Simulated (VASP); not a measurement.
# ZnSe7 (P6/m) in VASP: single point with PBE

Aim: the single point of ZnSe7 with PBE.

All numbers are computed with VASP 6.6.1; they aren't measurements. Logs are shortened: lines on timing, memory, paths and dates and some standing lists are left out, and cuts for length are marked.

### Step 1. The cell of the first run

The structure is hexagonal, space group P6/m (No. 175). The conventional cell has a = 8.239 Å, b = 8.239 Å, c = 4.824 Å, α = 90.00°, β = 90.00°, γ = 120.00°. Within 3.2 Å of Zn (site symmetry 6/m) lie 2 Se at 2.41 Å. Se (site symmetry m) has 4 Se at 2.33 to 2.96 Å within 3.1 Å. Within 3.2 Å of Se (site symmetry 6/m) lie 2 Zn at 2.41 Å and 6 Se at 2.96 Å.

The cell was generated, and may not be a known phase.

### Step 2. Single point, PBE

Contents of INCAR:

```
PREC     = Accurate       # precision mode
ENCUT    = 500            # plane-wave cutoff, eV
EDIFF    = 1E-6           # SCF threshold, eV
ISMEAR   = 0              # smearing method
SIGMA    = 0.2            # smearing width, eV
LREAL    = False          # projectors in reciprocal space
LASPH    = True           # aspherical terms in the spheres
NELM     = 120            # most SCF steps
ALGO     = Normal         # electronic algorithm
ISIF     = 2              # what is computed and relaxed
LWAVE    = False          # write WAVECAR
LCHARG   = False          # write CHGCAR
GGA      = PE             # functional
NBANDS   = 37             # bands
GGA_COMPAT= False
```

Contents of KPOINTS:

```
Automatic mesh
0
Gamma
  3 3 3
```

Contents of POSCAR:

```
ZnSe7
1.0
    8.2388548525      0.0000000000      0.0000000000
   -4.1194274262      7.1350576003      0.0000000000
    0.0000000000      0.0000000000      4.8243970497
Zn Se
1 7
Direct
    0.0000000000      0.0000000000      0.5000000000
    0.0154549637      0.3669715891      0.0000000000
    0.6330284109      0.6484833746      0.0000000000
    0.3515166254      0.9845450363      0.0000000000
    0.9845450363      0.6330284109      0.0000000000
    0.3669715891      0.3515166254      0.0000000000
    0.6484833746      0.0154549637      0.0000000000
    0.0000000000      0.0000000000      0.0000000000
```

Potentials or basis: VASP PAW PBE potentials, release 64 (Zn, Se).

Launch:

```console
> cat potpaw_PBE.64/Zn/POTCAR potpaw_PBE.64/Se/POTCAR > POTCAR
> mpirun -np 1 vasp_std > vasp.out
```

OUTCAR:

```text
PREC = Accurate
   ENCUT = 500
   EDIFF = 1E-6
   ISMEAR = 0
   LREAL = False
   LASPH = True
   NELM = 120
   ISIF = 2
   GGA = PE

 ion  position               nearest neighbor table
   1  0.000  0.000  0.500-   8 2.41   8 2.41
   2  0.015  0.367  0.000-   5 2.33
   3  0.633  0.648  0.000-   6 2.33
   4  0.352  0.985  0.000-   7 2.33
   5  0.985  0.633  0.000-   2 2.33
   6  0.367  0.352  0.000-   3 2.33
   7  0.648  0.015  0.000-   4 2.33
   8  0.000  0.000  0.000-   1 2.41   1 2.41

  LATTYP: Found a hexagonal cell.
 ALAT       =     8.2388548525
 C/A-ratio  =     0.5855664575

  Lattice vectors:

 A1 = (   8.2388548525,   0.0000000000,   0.0000000000)
 A2 = (  -4.1194274262,   7.1350576003,   0.0000000000)
 A3 = (   0.0000000000,   0.0000000000,   4.8243970497)

Analysis of symmetry for initial positions (statically):
=====================================================================
 Subroutine PRICEL returns:
 Original cell was already a primitive cell.

 Routine SETGRP: Setting up the symmetry group for a
 hexagonal supercell.

 Subroutine GETGRP returns: Found 12 space group operations
 (whereof 12 operations were pure point group operations)
 out of a pool of 24 trial point group operations.

The static configuration has the point symmetry C_6h.

Analysis of symmetry for dynamics (positions and initial velocities):
=====================================================================
 Subroutine PRICEL returns:
 Original cell was already a primitive cell.

 Routine SETGRP: Setting up the symmetry group for a
 hexagonal supercell.

 Subroutine GETGRP returns: Found 12 space group operations
 (whereof 12 operations were pure point group operations)
 out of a pool of 24 trial point group operations.

The dynamic configuration has the point symmetry C_6h.

 Subroutine INISYM returns: Found 12 space group operations
 (whereof 12 operations are pure point group operations),
 and found     1 'primitive' translations

----------------------------------------------------------------------------------------

                                     Primitive cell

  volume of cell :     283.6008

  direct lattice vectors                    reciprocal lattice vectors
     8.238854852  0.000000000  0.000000000     0.121376091  0.070076519  0.000000000
    -4.119427426  7.135057600  0.000000000     0.000000000  0.140153038  0.000000000
     0.000000000  0.000000000  4.824397050     0.000000000  0.000000000  0.207279788

  length of vectors
     8.238854852  8.238854852  4.824397050     0.140153038  0.140153038  0.207279788

  position of ions in fractional coordinates (direct lattice)
     0.000000000  0.000000000  0.500000000
     0.015454964  0.366971589  0.000000000
     0.633028411  0.648483375  0.000000000
     0.351516625  0.984545036  0.000000000
     0.984545036  0.633028411  0.000000000
     0.366971589  0.351516625  0.000000000
     0.648483375  0.015454964  0.000000000
     0.000000000  0.000000000  0.000000000

  ion indices of the primitive-cell ions
   primitive index   ion index
                 1           1
                 2           2
                 3           3
                 4           4
                 5           5
                 6           6
                 7           7
                 8           8

----------------------------------------------------------------------------------------

 KPOINTS: Automatic mesh

Automatic generation of k-mesh.
 Grid dimensions read from file:
 generate k-points for:    3    3    3

 Generating k-lattice:

  Cartesian coordinates                     Fractional coordinates (reciprocal lattice)
     0.040458697  0.023358840  0.000000000     0.333333333  0.000000000  0.000000000
     0.000000000  0.046717679  0.000000000     0.000000000  0.333333333  0.000000000
     0.000000000  0.000000000  0.069093263     0.000000000  0.000000000  0.333333333

  Length of vectors
     0.046717679  0.046717679  0.069093263

  Shift w.r.t. Gamma in fractional coordinates (k-lattice)
     0.000000000  0.000000000  0.000000000

 Subroutine IBZKPT returns following result:
 ===========================================

 Found      6 irreducible k-points:

 Following reciprocal coordinates:
            Coordinates               Weight
  0.000000  0.000000  0.000000      1.000000
  0.333333  0.000000  0.000000      6.000000
  0.333333  0.333333  0.000000      2.000000
  0.000000  0.000000  0.333333      2.000000
  0.333333  0.000000  0.333333     12.000000
  0.333333  0.333333  0.333333      4.000000
   k-points           NKPTS =      6   k-points in BZ     NKDIM =      6   number of bands    NBANDS=     37
   number of dos      NEDOS =    301   number of ions     NIONS =      8
   total plane-waves  NPLWV = 129600
   dimension x,y,z NGX =    60 NGY =   60 NGZ =   36
   dimension x,y,z NGXF=   120 NGYF=  120 NGZF=   72
   ions per type =               1   7
   NGX,Y,Z   is equivalent  to a cutoff of  12.11, 12.11, 12.41 a.u.
   NGXF,Y,Z  is equivalent  to a cutoff of  24.21, 24.21, 24.81 a.u.
 SYSTEM =  unknown system
   PREC   = accura    normal or accurate (medium, high low for compatibility)
   ISTART =      0    job   : 0-new  1-cont  2-samecut
   ICHARG =      2    charge: 1-file 2-atom 10-const
   ISPIN  =      1    spin polarized calculation?
   LNONCOLLINEAR =      F non collinear calculations
   LSORBIT =      F    spin-orbit coupling
   LASPH  =      T    aspherical Exc in radial PAW
   ENCUT  =  500.0 eV  36.75 Ry    6.06 a.u.  15.02 15.02  8.80*2*pi/ulx,y,z
   NELM   =    120;   NELMIN=  2; NELMDL= -5     # of ELM steps
   EDIFF  = 0.1E-05   stopping-criterion for ELM
   LREAL  =      F    real-space projection
   EDIFFG = 0.1E-04   stopping-criterion for IOM
   NSW    =      0    number of steps for IOM
   IBRION =     -1    ionic relax: 0-MD 1-quasi-New 2-CG
   NFREE  =      0    steps in history (QN), initial steepest desc. (CG)
   ISIF   =      2    stress and relaxation
   ISYM   =      2    0-nonsym 1-usesym 2-fastsym
   POTIM  = 0.5000    time-step for ionic-motion
   TEBEG  =    0.0;   TEEND  =   0.0 temperature during run
   PSTRESS=    0.0 pullay stress
   NELECT =      54.0000    total number of electrons
   NUPDOWN=      -1.0000    fix difference up-down
   EMIN   =  10.00;   EMAX   =-10.00  energy-range for DOS
   EFERMI =   0.00;   METHOD = LEGACY
   ISMEAR =     0;   SIGMA  =   0.20  broadening in eV -4-tet -1-fermi 0-gaus
   EFERMI_NEDOS =   21; number of points for ismear=-14 and -15
   IALGO  =     38    algorithm
   IMIX   =      4    mixing-type and parameters
     AMIX     =   0.40;   BMIX     =  1.00
     AMIX_MAG =   1.60;   BMIX_MAG =  1.00
  volume/ion in A,a.u.               =      35.45       239.23
  Fermi-wavevector in a.u.,A,eV,Ry     =   0.941825  1.779791 12.068839  0.887035
  Thomas-Fermi vector in A             =   2.069374
   LORBIT       =      0    0 simple, 1 ext, 2 COOP (PROOUT), +10 PAW based schemes
   GGA     = PE    functional components
   LHFCALC =     F    Hartree Fock is set to
   AEXX    =    0.0000 exact exchange contribution
   IVDW    =     0    specifies the selected vdW correction
   LEPSILON=     F    determine dielectric tensor
   LRPA    =     F    only Hartree local field effects (RPA)
 non-spin polarized calculation
 Gauss-broadening in eV      SIGMA  =   0.20
  energy-cutoff  :      500.00
  volume of cell :      283.60
 maximum number of plane-waves:      7215
   NGX = 31   NGY = 31   NGZ = 17

 number of electron      54.0000001 magnetization

 Free energy of the ion-electron system (eV)
  ---------------------------------------------------
  ext. energy  EPLUGINS =         0.00000000
  ---------------------------------------------------
  free energy    TOTEN  =       -22.87106497 eV

  energy without entropy =      -22.74604013  energy(sigma->0) =      -22.80855255

 E-fermi :   0.2966     XC(G=0):  -7.4160

 val. band max:        0.2908048941   @ k =   0.3333   0.0000   0.3333
 cond. band min:       0.4155746953   @ k =   0.3333   0.3333   0.0000
 fundamental gap:      0.1247698012
 Fermi energy:         0.2966488298

 k-point     1 :       0.0000    0.0000    0.0000
  band No.  band energies     occupation
      1     -14.5026      2.00000
      2     -13.4860      2.00000
      3     -13.4860      2.00000
      4     -12.4751      2.00000
      5     -11.5617      2.00000
      6     -11.5617      2.00000
[... 29 lines left out ...]
     36       5.0079      0.00000
     37       5.0079      0.00000

 k-point     2 :       0.3333    0.0000    0.0000
  band No.  band energies     occupation
      1     -14.2908      2.00000
      2     -13.7743      2.00000
      3     -13.5521      2.00000
      4     -12.7804      2.00000
      5     -11.1689      2.00000
      6     -10.9924      2.00000
[... 29 lines left out ...]
     36       4.9804      0.00000
     37       5.4453      0.00000

 k-point     3 :       0.3333    0.3333    0.0000
  band No.  band energies     occupation
      1     -13.9322      2.00000
      2     -13.9322      2.00000
      3     -13.8916      2.00000
      4     -12.7733      2.00000
      5     -10.7253      2.00000
      6     -10.7253      2.00000
[... 29 lines left out ...]
     36       4.2293      0.00000
     37       6.4406      0.00000

 k-point     4 :       0.0000    0.0000    0.3333
  band No.  band energies     occupation
      1     -14.4646      2.00000
      2     -13.4694      2.00000
      3     -13.4694      2.00000
      4     -12.3102      2.00000
      5     -11.5394      2.00000
      6     -11.5394      2.00000
[... 29 lines left out ...]
     36       4.9924      0.00000
     37       5.5834      0.00000

 k-point     5 :       0.3333    0.0000    0.3333
  band No.  band energies     occupation
      1     -14.2555      2.00000
      2     -13.7506      2.00000
      3     -13.5349      2.00000
      4     -12.6548      2.00000
      5     -11.1481      2.00000
      6     -10.9277      2.00000
[... 29 lines left out ...]
     36       4.9807      0.00000
     37       5.9574      0.00000

 k-point     6 :       0.3333    0.3333    0.3333
  band No.  band energies     occupation
      1     -13.9134      2.00000
      2     -13.9134      2.00000
      3     -13.8407      2.00000
      4     -12.6626      2.00000
      5     -10.7052      2.00000
      6     -10.7052      2.00000
[... 29 lines left out ...]
     36       4.1205      0.00000
     37       6.3854      0.00000

------------------------ aborting loop because EDIFF is reached ----------------------------------------

  FORCE on cell =-STRESS in cart. coord.  units (eV):
  Direction    XX          YY          ZZ          XY          YZ          ZX
  --------------------------------------------------------------------------------------
  -------------------------------------------------------------------------------------
  Total        0.0839335      0.0839335      0.1445860      0.0000008      0.0000000     -0.0000000
  in kB        0.4741751      0.4741751      0.8168260      0.0000046      0.0000000     -0.0000000
  external PRESSURE =       0.5883921 kB  Pullay stress =       0.0000000 kB

 VOLUME and BASIS-vectors are now :
 -----------------------------------------------------------------------------
  energy-cutoff  :      500.00
  volume of cell :      283.60
      direct lattice vectors                 reciprocal lattice vectors
     8.238854852  0.000000000  0.000000000     0.121376091  0.070076519  0.000000000
    -4.119427426  7.135057600  0.000000000     0.000000000  0.140153038  0.000000000
     0.000000000  0.000000000  4.824397050     0.000000000  0.000000000  0.207279788

 POSITION                                       TOTAL-FORCE (eV/Angst)
 -----------------------------------------------------------------------------------
      0.00000      0.00000      2.41220         0.000000     -0.000000      0.000000
     -1.38438      2.61836      0.00000         0.019136     -0.010536      0.000000
      2.54405      4.62697      0.00000        -0.000443      0.021840      0.000000
     -1.15967      7.02479      0.00000        -0.018692     -0.011304     -0.000000
      5.50381      4.51669      0.00000        -0.019136      0.010536      0.000000
      1.57538      2.50809      0.00000         0.000443     -0.021840     -0.000000
      5.27909      0.11027      0.00000         0.018692      0.011304      0.000000
      0.00000      0.00000      0.00000         0.000000     -0.000000      0.000000
 -----------------------------------------------------------------------------------
    total drift:                                0.000000     -0.000000      0.000000

  FREE ENERGIE OF THE ION-ELECTRON SYSTEM (eV)
  ---------------------------------------------------
  free  energy   TOTEN  =       -22.8710649719 eV

  energy  without entropy=      -22.7460401299  energy(sigma->0) =      -22.80855255
```

It took 56 s on 1 thread of Intel Xeon (Emerald Rapids), shared host; peak memory 0.33 GiB.

What came out:

```
Free energy            : -22.8711 eV
Pressure               : 0.1 GPa
Largest force          : 0.022 eV/Å
Band gap on the k mesh : zero (bands 27 and 28 overlap by 0.93 eV)
```

Forces in eV/Å, atoms in the order of the input:
```
Zn   0.000  0.000  0.000
Se   0.019 -0.011  0.000
Se   0.000  0.022  0.000
Se  -0.019 -0.011  0.000
Se  -0.019  0.011  0.000
Se   0.000 -0.022  0.000
Se   0.019  0.011  0.000
Se   0.000  0.000  0.000
```

Caveat: the k points lie up to 0.43 Å⁻¹ apart, too coarse for converged energies and pressures of a metal.

The gap in the log of VASP goes by the Fermi energy; the results here count the filled bands.